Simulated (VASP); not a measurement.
Input of a VASP 6.6.1 run:

INCAR

```
SYSTEM = TiB2N3
  PREC = Accurate
  ENCUT = 600
  EDIFF = 1E-7
  ISMEAR = 0
  SIGMA = 0.1
  LREAL = .FALSE.
  LASPH = .TRUE.
  NELM = 150
  ALGO = Normal
  ISIF = 3
  LWAVE = .FALSE.
  LCHARG = .FALSE.
  ISPIN = 2
  MAGMOM = 1 0 0 0 0 0
  LORBIT = 11
  LMAXMIX = 4
  GGA = PE
  IBRION = 2
  NSW = 90
  EDIFFG = -0.04
```

Contents of KPOINTS:

```
regular mesh
0
G
  6 6 6
  0 0 0
```

The input POSCAR:

```
TiB2N3
1.0
    2.1616433300      1.2480253600      3.5126275500
   -2.1616433300      1.2480253600      3.5126275500
    0.0000000000     -2.4960507100      3.5126275500
Ti B N
1 2 3
Direct
    0.0000000000      0.0000000000      0.0000000000
    0.6170832500      0.6170832500      0.6170832500
    0.3829167500      0.3829167500      0.3829167500
    0.5000000000      0.0000000000      0.0000000000
    0.0000000000      0.5000000000      0.0000000000
    0.0000000000      0.0000000000      0.5000000000
```

Potentials or basis: VASP PAW PBE potentials, release 64 (Ti_sv, B, N).

Run with:

```console
$ cat potpaw_PBE.64/Ti_sv/POTCAR potpaw_PBE.64/B/POTCAR potpaw_PBE.64/N/POTCAR > POTCAR
$ mpirun -np 1 vasp_std > vasp.out
```

**Question.** Predict the relaxed cell.

**Answer.** a = 3.841 Å, b = 3.841 Å, c = 3.841 Å, α = 90.65°, β = 90.65°, γ = 90.65°.

**Question.** Estimate the net moment.

**Answer.** 0.00 μB per cell.

Step by step:
```csv
step,energy change (eV),largest force (eV/Å),pressure (GPa),volume (Å³)
1,0.0000,0.4290,-11.34,56.86
2,-0.4137,0.7814,5.70,51.47
3,-0.4224,0.8147,8.89,50.75
4,-0.7852,1.1770,14.93,50.35
5,-1.0390,4.2235,49.57,48.09
6,-1.1214,1.3193,23.53,49.72
7,-1.3725,0.0908,33.56,48.99
8,-1.3422,1.4999,40.47,48.56
9,-1.3770,0.8185,37.77,48.73
10,-1.4869,1.5814,37.06,49.16
11,-1.5775,4.1199,36.67,50.23
12,-1.8359,3.8960,30.71,51.33
13,-2.4258,3.4446,15.35,54.71
14,-2.9290,2.6485,-7.39,61.78
15,-3.1053,2.2864,-8.17,61.80
16,-3.6393,1.7773,-10.77,61.80
17,-4.7630,1.5181,-13.91,61.58
18,-4.9464,2.6824,-8.05,60.22
19,-5.3633,0.9019,-14.23,61.19
20,-5.4754,0.3782,-12.84,60.78
21,-5.4870,0.1858,-13.62,60.95
22,-5.6519,0.4867,3.08,55.96
23,-5.6686,0.3053,-1.18,57.03
24,-5.6860,0.0195,-0.29,56.70
25,-5.6872,0.0802,0.05,56.57
26,-5.6878,0.0693,0.01,56.58
27,-5.6889,0.0424,-0.09,56.61
28,-5.6897,0.0127,-0.21,56.66
```

The PBE cell relaxation behind this (6 atoms in its input) needed 66 min of wall time on one MPI rank of Intel Xeon 8259CL. The host was shared with other jobs, which can slow a run.
